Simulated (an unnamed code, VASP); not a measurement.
## TiO2 in VASP and in the unnamed code

Contents of POSCAR:

```
TiO2
1.0
    4.5150000000      0.0000000000      0.0000000000
    0.0000000000      5.4970000000      0.0000000000
    0.0000000000      0.0000000000      4.9390000000
Ti O
4 8
Direct
    0.0000000000      0.1710000000      0.2500000000
    0.5000000000      0.3290000000      0.7500000000
    0.0000000000      0.8290000000      0.7500000000
    0.5000000000      0.6710000000      0.2500000000
    0.2860000000      0.3760000000      0.4120000000
    0.2140000000      0.1240000000      0.9120000000
    0.7860000000      0.1240000000      0.5880000000
    0.7140000000      0.3760000000      0.0880000000
    0.7140000000      0.6240000000      0.5880000000
    0.7860000000      0.8760000000      0.0880000000
    0.2140000000      0.8760000000      0.4120000000
    0.2860000000      0.6240000000      0.9120000000
```

Contents of INCAR.step1:

```
PREC = Accurate
ENCUT = 520
ISMEAR = 0
SIGMA = 0.1
LREAL = False
LASPH = True
NELM = 150
ISPIN = 2
MAGMOM = 1 1 1 1 0 0 0 0 0 0 0 0
LMAXMIX = 4
NBANDS = 64
GGA = PE
ALGO = Normal
EDIFF = 1E-4
LWAVE = True
LCHARG = False
KPAR = 4
```

File INCAR.step2:

```
PREC = Accurate
ENCUT = 520
EDIFF = 1E-6
ISMEAR = 0
SIGMA = 0.1
LREAL = False
LASPH = True
NELM = 150
ALGO = Normal
ISIF = 2
LWAVE = False
LCHARG = True
ISPIN = 2
MAGMOM = 1 1 1 1 0 0 0 0 0 0 0 0
LORBIT = 11
LMAXMIX = 4
METAGGA = R2SCAN
LMIXTAU = True
LVHAR = True
NBANDS = 64
ISTART = 1
KPAR = 4
```

File KPOINTS:

```
Automatic mesh
0
Gamma
  4 4 4
```

Input for the unnamed code:

```yaml
crystal:
  lattice:
    - [4.515, 0.0, 0.0]
    - [0.0, 5.497, 0.0]
    - [0.0, 0.0, 4.939]
  atoms:
    - { symbol: Ti, position: [0.0, 0.171, 0.25], spin: 1.0 }
    - { symbol: Ti, position: [0.5, 0.329, 0.75], spin: 1.0 }
    - { symbol: Ti, position: [0.0, 0.829, 0.75], spin: 1.0 }
    - { symbol: Ti, position: [0.5, 0.671, 0.25], spin: 1.0 }
    - { symbol: O, position: [0.286, 0.376, 0.412] }
    - { symbol: O, position: [0.214, 0.124, 0.912] }
    - { symbol: O, position: [0.786, 0.124, 0.588] }
    - { symbol: O, position: [0.714, 0.376, 0.088] }
    - { symbol: O, position: [0.714, 0.624, 0.588] }
    - { symbol: O, position: [0.786, 0.876, 0.088] }
    - { symbol: O, position: [0.214, 0.876, 0.412] }
    - { symbol: O, position: [0.286, 0.624, 0.912] }
basis:
  ecutwfc: 500
kpoints:
  mp_grid: { grid: [4, 4, 4] }
hamiltonian:
  xc: r2scan
scf:
  occupations: { method: gaussian, width: 0.1 }
  lower_state_search: "off"
output:
  forces: true
  stress: true
  eigenvalues: true
  populations: true
magnetization:
  spin_polarized: true
```

Alike in both runs: task single point; functional r2SCAN; k mesh 4 × 4 × 4; occupations gaussian, width 0.1 eV; collinear spin.

|  | VASP | unnamed code |
| --- | --- | --- |
| version | VASP 6.6.1 | unnamed code |
| potentials or method | VASP PAW PBE potentials, release 64 (Ti_sv, O) | scalar-relativistic, plane waves, PAW |
| plane-wave cutoff (eV) | 520 | 500 |
| valence electrons in the cell | 96 | 96 |

|  | VASP | unnamed code | unnamed code less VASP |
| --- | --- | --- | --- |
| gap on the k mesh at the Fermi level (eV) | 2.84 | 2.83 | -0.012 |
| least direct gap on the mesh (eV) | 2.84 | 2.83 | -0.012 |
| pressure (GPa) | 2.8 | 1.5 | -1.26 |
| traceless stress, the component that is largest in VASP (GPa) | 2.69 | 2.67 | -0.027 |
| rms of the force components (eV/Å) | 0.332 | 0.340 | +0.0086 |
| net moment per atom (μB) | 0.00 | 0.00 | 0.000 |

VASP's potentials were made for PBE, not for r2SCAN. Atom by atom the forces differ by 0.033 eV/Å (rms over components). The unnamed code's warnings: seeded moment not kept, stability check not made.

Run times:

|  | VASP | unnamed code |
| --- | --- | --- |
| wall time | not given | 57 s |
| run on | 4 cores (one MPI rank each) | 2 threads |
| processor | Intel Xeon Platinum 8259CL (Skylake/Cascade Lake) | Intel Xeon Platinum 8375C (Ice Lake) |
| launch command | `mpirun -np 4 vasp_std > vasp.out` | `dft run input.yaml --threads 2 --pin off --max-ram 5120MiB --backend cpu --events-out ev --progress --plain --runs-dir out` |

Each time is that of a single run on a host shared with other jobs, which can slow it. A time includes anything else that the run computed. The unnamed code was a development build.
